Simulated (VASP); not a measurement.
Crystal: CuO.

```xyz
4
Lattice="2.9174 0.0000 0.0000 0.0396 2.9172 0.0000 0.0177 0.0175 5.2445" Properties=species:S:1:pos:R:3 pbc="T T T"
Cu    0.0198    1.4586    0.0000
Cu    1.4676    0.0087    2.6222
O     2.9262    0.0180    3.9328
O     0.0486    2.9167    1.3117
```

Base run:

```yaml
Program: VASP 6.6.1
Functional: PBE
Potentials_or_basis: VASP PAW PBE potentials, release 64 (Cu_sv_GW, O)
Cutoff: 820 eV
k_mesh: 9 × 9 × 5
Occupations: fermi-dirac, width 0.05 eV
Spin: no spin polarisation
```

Its results: band gap on the k mesh zero (bands 25 and 26 overlap by 0.90 eV); pressure -1.3 GPa; largest force 0.012 eV/Å.

Problem. The run is repeated on the same cell with these changes: functional from PBE to PBEsol. What comes out?

Solution. Band gap on the k mesh zero (bands 25 and 26 overlap by 0.91 eV); pressure -8.5 GPa; largest force 0.014 eV/Å.

PBEsol binds more tightly than PBE, so the same cell stands under less pressure.

Caveats: semilocal functionals often make such compounds metallic where correlation or magnetic order opens a gap, which also shifts bond lengths; the stress differs along the axes, from -13 to -6 GPa (at least some runs); the PAW data sets were made with another functional, which shifts forces and pressure a little (at least some runs).

Wall time of the runs with 4 atoms in the input: PBEsol single point, 11 min; PBE single point, 12 min. They ran on one MPI rank of Intel Xeon Platinum 8259CL (Skylake/Cascade Lake). Launch command: `mpirun -np 1 vasp_std > vasp.out`. The times give a sense of scale, and aren't a controlled comparison. The hosts were shared with other jobs, which can slow a run.
